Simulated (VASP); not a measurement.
# BP in VASP: notebook

The runs below take BP through single point, with PBE+D3(BJ).

All numbers are computed with VASP 6.6.1; they aren't measurements. Logs are shortened: lines on timing, memory, paths and dates and some standing lists are left out, and cuts for length are marked.

## (1) The cell of the first run

The cell holds a slab with vacuum, 4 atoms: a = 3.206 Å, b = 3.206 Å, c = 17.500 Å, α = 90.00°, β = 90.00°, γ = 120.00°.

## (2) Single point, PBE+D3(BJ) (layers slid over each other)

File INCAR:

```
SYSTEM = BP
PREC = Accurate
ENCUT = 420
EDIFF = 1E-6
ISMEAR = 0
SIGMA = 0.05
LREAL = .FALSE.
LASPH = .TRUE.
NELM = 120
ALGO = Normal
ISIF = 2
LWAVE = .FALSE.
LCHARG = .FALSE.
LDIPOL = .TRUE.
IDIPOL = 3
DIPOL = 0.5 0.5 0.352
GGA = PE
IVDW = 12
NBANDS = 16
GGA_COMPAT = .FALSE.
NELMDL = -8
```

File KPOINTS:

```
Automatic mesh
0
G
  9 9 1
  0 0 0
```

File POSCAR:

```
BP
1.0
    3.2059830106      0.0000000000      0.0000000000
   -1.6029915053      2.7764627313      0.0000000000
    0.0000000000      0.0000000000     17.5000000000
B P
2 2
Direct
    0.3333333333      0.6666666667      0.2571428571
    0.3333333333      0.8333333333      0.4474285714
    0.6666666667      0.3333333333      0.2571428571
    0.0000000000      1.1666666667      0.4474285714
```

Potentials or basis: VASP PAW PBE potentials, release 64 (B, P).

The run is started by

```sh
$ cat potpaw_PBE.64/B/POTCAR potpaw_PBE.64/P/POTCAR > POTCAR
$ mpirun -np 1 vasp_std > vasp.out
```

OUTCAR:

```text
SYSTEM = BP
   PREC = Accurate
   ENCUT = 420
   EDIFF = 1E-6
   ISMEAR = 0
   LREAL = .FALSE.
   LASPH = .TRUE.
   NELM = 120
   ISIF = 2
   GGA = PE
   IVDW = 12
   NELMDL = -8
 IVDW          = 12

 ion  position               nearest neighbor table
   1  0.333  0.667  0.257-   3 1.85   3 1.85   3 1.85
   2  0.333  0.833  0.447-   4 1.85   4 1.85   4 1.85
   3  0.667  0.333  0.257-   1 1.85   1 1.85   1 1.85
   4  0.000  0.167  0.447-   2 1.85   2 1.85   2 1.85

  LATTYP: Found a hexagonal cell.
 ALAT       =     3.2059830106
 C/A-ratio  =     5.4585442100

  Lattice vectors:

 A1 = (   3.2059830106,   0.0000000000,   0.0000000000)
 A2 = (  -1.6029915053,   2.7764627313,   0.0000000000)
 A3 = (   0.0000000000,   0.0000000000,  17.5000000000)

Analysis of symmetry for initial positions (statically):
=====================================================================
 Subroutine PRICEL returns:
 Original cell was already a primitive cell.

 Routine SETGRP: Setting up the symmetry group for a
 hexagonal supercell.

 Subroutine GETGRP returns: Found  2 space group operations
 (whereof  1 operations were pure point group operations)
 out of a pool of 24 trial point group operations.

The static configuration has the point symmetry C_1 .
 The point group associated with its full space group is S_2 .

Analysis of symmetry for dynamics (positions and initial velocities):
=====================================================================
 Subroutine PRICEL returns:
 Original cell was already a primitive cell.

 Routine SETGRP: Setting up the symmetry group for a
 hexagonal supercell.

 Subroutine GETGRP returns: Found  2 space group operations
 (whereof  1 operations were pure point group operations)
 out of a pool of 24 trial point group operations.

The dynamic configuration has the point symmetry C_1 .
 The point group associated with its full space group is S_2 .

 Subroutine INISYM returns: Found  2 space group operations
 (whereof  1 operations are pure point group operations),
 and found     1 'primitive' translations

----------------------------------------------------------------------------------------

                                     Primitive cell

  volume of cell :     155.7726

  direct lattice vectors                    reciprocal lattice vectors
     3.205983011  0.000000000  0.000000000     0.311916812  0.180085255  0.000000000
    -1.602991505  2.776462731  0.000000000     0.000000000  0.360170511  0.000000000
     0.000000000  0.000000000 17.500000000     0.000000000  0.000000000  0.057142857

  length of vectors
     3.205983011  3.205983011 17.500000000     0.360170511  0.360170511  0.057142857

  position of ions in fractional coordinates (direct lattice)
     0.333333333  0.666666667  0.257142857
     0.333333333  0.833333333  0.447428571
     0.666666667  0.333333333  0.257142857
     1.000000000  0.166666667  0.447428571

  ion indices of the primitive-cell ions
   primitive index   ion index
                 1           1
                 2           2
                 3           3
                 4           4

----------------------------------------------------------------------------------------

 KPOINTS: Automatic mesh

Automatic generation of k-mesh.
 Grid dimensions read from file:
 generate k-points for:    9    9    1

 Generating k-lattice:

  Cartesian coordinates                     Fractional coordinates (reciprocal lattice)
     0.034657424  0.020009473  0.000000000     0.111111111 -0.000000000  0.000000000
     0.000000000  0.040018946  0.000000000     0.000000000  0.111111111  0.000000000
     0.000000000  0.000000000  0.057142857     0.000000000  0.000000000  1.000000000

  Length of vectors
     0.040018946  0.040018946  0.057142857

  Shift w.r.t. Gamma in fractional coordinates (k-lattice)
     0.000000000  0.000000000  0.000000000

 Subroutine IBZKPT returns following result:
 ===========================================

 Found     41 irreducible k-points:

 Following reciprocal coordinates:
            Coordinates               Weight
  0.000000  0.000000  0.000000      1.000000
  0.111111  0.000000  0.000000      2.000000
  0.000000  0.111111  0.000000      2.000000
 -0.111111  0.111111  0.000000      2.000000
  0.222222 -0.000000  0.000000      2.000000
  0.000000  0.222222  0.000000      2.000000
[... 16 lines left out ...]
  0.333333  0.111111  0.000000      2.000000
 -0.111111  0.444444  0.000000      2.000000
 [... further k-points ...]
   k-points           NKPTS =     41   k-points in BZ     NKDIM =     41   number of bands    NBANDS=     16
   number of dos      NEDOS =    301   number of ions     NIONS =      4
   total plane-waves  NPLWV =  69120
   dimension x,y,z NGX =    24 NGY =   24 NGZ =  120
   dimension x,y,z NGXF=    48 NGYF=   48 NGZF=  240
   ions per type =               2   2
   NGX,Y,Z   is equivalent  to a cutoff of  12.45, 12.45, 11.40 a.u.
   NGXF,Y,Z  is equivalent  to a cutoff of  24.89, 24.89, 22.80 a.u.
 SYSTEM =  BP
   PREC   = accura    normal or accurate (medium, high low for compatibility)
   ISTART =      0    job   : 0-new  1-cont  2-samecut
   ICHARG =      2    charge: 1-file 2-atom 10-const
   ISPIN  =      1    spin polarized calculation?
   LNONCOLLINEAR =      F non collinear calculations
   LSORBIT =      F    spin-orbit coupling
   LASPH  =      T    aspherical Exc in radial PAW
   ENCUT  =  420.0 eV  30.87 Ry    5.56 a.u.   5.36  5.36 29.24*2*pi/ulx,y,z
   NELM   =    120;   NELMIN=  2; NELMDL= -8     # of ELM steps
   EDIFF  = 0.1E-05   stopping-criterion for ELM
   LREAL  =      F    real-space projection
   EDIFFG = 0.1E-04   stopping-criterion for IOM
   NSW    =      0    number of steps for IOM
   IBRION =     -1    ionic relax: 0-MD 1-quasi-New 2-CG
   NFREE  =      0    steps in history (QN), initial steepest desc. (CG)
   ISIF   =      2    stress and relaxation
   ISYM   =      2    0-nonsym 1-usesym 2-fastsym
   POTIM  = 0.5000    time-step for ionic-motion
   TEBEG  =    0.0;   TEEND  =   0.0 temperature during run
   PSTRESS=    0.0 pullay stress
   NELECT =      16.0000    total number of electrons
   NUPDOWN=      -1.0000    fix difference up-down
   EMIN   =  10.00;   EMAX   =-10.00  energy-range for DOS
   EFERMI =   0.00;   METHOD = LEGACY
   ISMEAR =     0;   SIGMA  =   0.05  broadening in eV -4-tet -1-fermi 0-gaus
   EFERMI_NEDOS =   21; number of points for ismear=-14 and -15
   IALGO  =     38    algorithm
   IMIX   =      4    mixing-type and parameters
     AMIX     =   0.40;   BMIX     =  1.00
     AMIX_MAG =   1.60;   BMIX_MAG =  1.00
  volume/ion in A,a.u.               =      38.94       262.80
  Fermi-wavevector in a.u.,A,eV,Ry     =   0.766686  1.448827  7.997615  0.587808
  Thomas-Fermi vector in A             =   1.867079
   LORBIT       =      0    0 simple, 1 ext, 2 COOP (PROOUT), +10 PAW based schemes
   GGA     = PE    functional components
   LHFCALC =     F    Hartree Fock is set to
   AEXX    =    0.0000 exact exchange contribution
   IVDW    =    12    specifies the selected vdW correction
   LEPSILON=     F    determine dielectric tensor
   LRPA    =     F    only Hartree local field effects (RPA)
 non-spin polarized calculation
 Gauss-broadening in eV      SIGMA  =   0.05
  energy-cutoff  :      420.00
  volume of cell :      155.77
 maximum number of plane-waves:      3119
 NGX is ok and might be reduce to    24
   NGX = 11   NGY = 11   NGZ = 59

 dipolmoment           0.000000      0.000000      0.000086 electrons x Angstroem

 number of electron      16.0000002 magnetization

 dipolmoment           0.000000      0.000000     -0.000001 electrons x Angstroem

 Free energy of the ion-electron system (eV)
  ---------------------------------------------------
  ext. energy  EPLUGINS =         0.00000000
  ---------------------------------------------------
  free energy    TOTEN  =       -24.24992551 eV

  energy without entropy =      -24.24992551  energy(sigma->0) =      -24.24992551

 E-fermi :  -1.2541     XC(G=0):  -4.2937

 val. band max:       -1.4444398125   @ k =   0.3333   0.3333   0.0000
 cond. band min:      -1.0639429434   @ k =   0.3333   0.3333   0.0000
 fundamental gap:      0.3804968692
 Fermi energy:        -1.2540868232

 k-point     1 :       0.0000    0.0000    0.0000
  band No.  band energies     occupation
      1     -15.4030      2.00000
      2     -15.0209      2.00000
      3      -6.5024      2.00000
      4      -4.7047      2.00000
      5      -3.1859      2.00000
      6      -3.1349      2.00000
[... 8 lines left out ...]
     15       3.8628      0.00000
     16       4.2260      0.00000

 k-point     2 :       0.1111    0.0000    0.0000
  band No.  band energies     occupation
      1     -15.2124      2.00000
      2     -14.8345      2.00000
      3      -6.2932      2.00000
      4      -4.5136      2.00000
      5      -4.1052      2.00000
      6      -3.9767      2.00000
[... 8 lines left out ...]
     15       4.2279      0.00000
     16       5.0275      0.00000

 k-point     3 :       0.0000    0.1111    0.0000
  band No.  band energies     occupation
      1     -15.2127      2.00000
      2     -14.8344      2.00000
      3      -6.2932      2.00000
      4      -4.5118      2.00000
      5      -4.1109      2.00000
      6      -3.9682      2.00000
[... 8 lines left out ...]
     15       4.2210      0.00000
     16       5.0088      0.00000

 k-point     4 :      -0.1111    0.1111    0.0000
  band No.  band energies     occupation
      1     -15.2125      2.00000
      2     -14.8345      2.00000
      3      -6.2942      2.00000
      4      -4.5128      2.00000
      5      -4.0898      2.00000
      6      -3.9821      2.00000
[... 8 lines left out ...]
     15       4.2334      0.00000
     16       4.9819      0.00000

 k-point     5 :       0.2222   -0.0000    0.0000
  band No.  band energies     occupation
      1     -14.6497      2.00000
      2     -14.2862      2.00000
      3      -6.0523      2.00000
      4      -5.8637      2.00000
      5      -5.6432      2.00000
      6      -4.1983      2.00000
[... 8 lines left out ...]
     15       4.9686      0.00000
     16       5.7647      0.00000

 k-point     6 :       0.0000    0.2222    0.0000
  band No.  band energies     occupation
      1     -14.6511      2.00000
      2     -14.2852      2.00000
      3      -6.0532      2.00000
      4      -5.8453      2.00000
      5      -5.6573      2.00000
      6      -4.2233      2.00000
[... 8 lines left out ...]
     15       4.9626      0.00000
     16       5.7516      0.00000
[... 267 lines left out ...]
 k-point    21 :       0.1111    0.2222    0.0000
  band No.  band energies     occupation
      1     -14.1058      2.00000
      2     -13.7551      2.00000
      3      -7.1251      2.00000
      4      -6.8882      2.00000
      5      -5.1730      2.00000
      6      -5.1039      2.00000
[... 8 lines left out ...]
     15       5.5309      0.00000
     16       5.7861      0.00000

 k-point    22 :       0.3333   -0.1111    0.0000
  band No.  band energies     occupation
      1     -14.1028      2.00000
      2     -13.7576      2.00000
      3      -7.0938      2.00000
      4      -6.9287      2.00000
      5      -5.1466      2.00000
      6      -5.0836      2.00000
[... 8 lines left out ...]
     15       5.4741      0.00000
     16       5.8488      0.00000

 k-point    23 :       0.3333    0.1111    0.0000
  band No.  band energies     occupation
      1     -13.1025      2.00000
      2     -12.8138      2.00000
      3      -8.9068      2.00000
      4      -8.6567      2.00000
      5      -5.7353      2.00000
      6      -5.5818      2.00000
[... 8 lines left out ...]
     15       6.8797      0.00000
     16       7.2045      0.00000

 k-point    24 :      -0.1111    0.4444    0.0000
  band No.  band energies     occupation
      1     -13.1134      2.00000
      2     -12.8037      2.00000
      3      -8.9100      2.00000
      4      -8.6473      2.00000
      5      -5.7428      2.00000
      6      -5.5756      2.00000
[... 8 lines left out ...]
     15       6.7273      0.00000
     16       7.0307      0.00000

 [... further k-points ...]

------------------------ aborting loop because EDIFF is reached ----------------------------------------

 vacuum level on the upper side and lower side of the slab       (xc-potential included)        -0.135        -0.138

 Edisp (eV)   -0.75411

 E8    (eV) :    -0.2872

  FORCE on cell =-STRESS in cart. coord.  units (eV):
  Direction    XX          YY          ZZ          XY          YZ          ZX
  --------------------------------------------------------------------------------------
  -------------------------------------------------------------------------------------
  Total      -0.32031    -0.39988     0.44781     0.11020    -0.15031     0.13172
  in kB      -3.29447    -4.11287     4.60591     1.13346    -1.54598     1.35479
  external pressure =       -0.93 kB  Pullay stress =        0.00 kB

 VOLUME and BASIS-vectors are now :
 -----------------------------------------------------------------------------
  energy-cutoff  :      420.00
  volume of cell :      155.77
      direct lattice vectors                 reciprocal lattice vectors
     3.205983011  0.000000000  0.000000000     0.311916812  0.180085255  0.000000000
    -1.602991505  2.776462731  0.000000000     0.000000000  0.360170511  0.000000000
     0.000000000  0.000000000 17.500000000     0.000000000  0.000000000  0.057142857

 POSITION                                       TOTAL-FORCE (eV/Angst)
 -----------------------------------------------------------------------------------
     -0.00000      1.85098      4.50000         0.028856      0.016028     -0.038954
     -0.26717      2.31372      7.83000        -0.028856     -0.016028      0.038954
      1.60299      0.92549      4.50000        -0.068406      0.029103     -0.100398
     -0.26717      0.46274      7.83000         0.068406     -0.029103      0.100398
 -----------------------------------------------------------------------------------
    total drift:                               -0.000000     -0.000000     -0.000024

  FREE ENERGIE OF THE ION-ELECTRON SYSTEM (eV)
  ---------------------------------------------------
  free  energy   TOTEN  =       -25.0040320048 eV

  energy  without entropy=      -25.0040320041  energy(sigma->0) =      -25.00403200

 vacuum level on the upper side and lower side of the slab         3.605         3.603
```

Run time: 1.7 min. Hardware: 1 thread of Intel Xeon 8481C, shared host; peak memory 0.28 GiB.

What came out:

```yaml
Free_energy: -25.0040 eV
Largest_force: 0.125 eV/Å
Band_gap_on_the_k_mesh: 0.38 eV
Dispersion_energy_per_atom: -0.189 eV
```

Forces on the atoms (eV/Å):
```
B    0.029  0.016 -0.039
B   -0.029 -0.016  0.039
P   -0.068  0.029 -0.100
P    0.068 -0.029  0.100
```

Caveat: the cell differs from its parent crystal (layers slid over each other); semilocal functionals underestimate gaps, and a narrow one can read as zero.

## (3) Single point, PBE+D3(BJ) (layers slid over each other)

INCAR is that of step 2.

File KPOINTS:

```
regular mesh
0
G
  9 9 1
  0 0 0
```

File POSCAR:

```
BP
1.0
    3.2059830106      0.0000000000      0.0000000000
   -1.6029915053      2.7764627313      0.0000000000
    0.0000000000      0.0000000000     17.5000000000
B P
2 2
Direct
    0.3333333333      0.6666666667      0.2571428571
    0.8333333333      1.0000000000      0.4474285714
    0.6666666667      0.3333333333      0.2571428571
    0.5000000000      1.3333333333      0.4474285714
```

Potentials or basis: VASP PAW PBE potentials, release 64 (B, P).

The run is started by

```sh
$ cat potpaw_PBE.64/B/POTCAR potpaw_PBE.64/P/POTCAR > POTCAR
$ mpirun -np 1 vasp_std > vasp.out
```

Run time: 2.3 min. Hardware: 1 thread of Intel Xeon (Emerald Rapids), shared host; peak memory 0.28 GiB.

It converged, with:

| Item | Value |
| --- | --- |
| Free energy | -24.9483 eV |
| Largest force | 0.146 eV/Å |
| Band gap on the k mesh | 0.40 eV |
| Dispersion energy per atom | -0.188 eV |

Forces in eV/Å, atoms in the order of the input:
```
B   -0.041  0.027 -0.137
B    0.041 -0.027  0.137
P    0.053 -0.014 -0.123
P   -0.053  0.014  0.123
```

Levels at points of the mesh, in eV from the valence-band top:
```csv
k point,band 4,band 5,band 6,band 7,band 8,band 9,band 10,band 11,band 12,band 13
"(0.00, 0.00, 0.00)",-3.64,-2.12,-2.07,-2.06,-2.02,3.47,4.16,4.17,4.27,4.29
```

Caveat: the cell differs from its parent crystal (layers slid over each other); semilocal functionals underestimate gaps, and a narrow one can read as zero.
